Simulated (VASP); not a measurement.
A run of VASP 6.6.1 is set up as follows.

File INCAR:

```
SYSTEM = Ni
PREC     = Accurate       ! precision mode
ENCUT    = 520            ! plane-wave cutoff, eV
EDIFF    = 1E-6           ! SCF threshold, eV
ISMEAR   = 0              ! smearing method
SIGMA    = 0.15           ! smearing width, eV
LREAL    = .False.        ! projectors in reciprocal space
LASPH    = .True.         ! aspherical terms in the spheres
NELM     = 150            ! most SCF steps
ALGO     = Normal         ! electronic algorithm
ISIF     = 2              ! what is computed and relaxed
LWAVE    = .False.        ! write WAVECAR
LCHARG   = .False.        ! write CHGCAR
ISPIN    = 2              ! spin polarisation
MAGMOM   = 0.81           ! initial moments
LORBIT   = 11             ! projections on sites
LMAXMIX  = 4              ! l up to which the mixer works
GGA      = PE             ! functional
NBANDS   = 15             ! bands
```

KPOINTS

```
Automatic mesh
0
Gamma
  22 22 22
  0 0 0
```

File POSCAR:

```
Ni
1.0
    0.0000000000      1.7149115000      1.7149115000
    1.7149115000      0.0000000000      1.7149115000
    1.7149115000      1.7149115000      0.0000000000
Ni
1
Direct
    0.0000000000      0.0000000000      0.0000000000
```

Potentials or basis: VASP PAW PBE potentials, release 64 (Ni).

Launch:

```sh
$ cat potpaw_PBE.64/Ni/POTCAR > POTCAR
$ mpirun -np 1 vasp_std > vasp.out
```

Task: Estimate the site moments.

Result: Ni +0.62 μB.

Task: Predict the net moment.

Result: 0.61 μB per cell.

Task: Predict the pressure.

Result: 18.1 GPa.

Caveat: the cell differs from its parent crystal (strain -0.030 along x and y, -0.030 along z); the cell stands under pressure.

Time and hardware: a run of the PBE single point behind this took 46 s of wall time on one MPI rank of Intel Xeon 6975P-C (Granite Rapids). The host was shared with other jobs, which can slow a run.
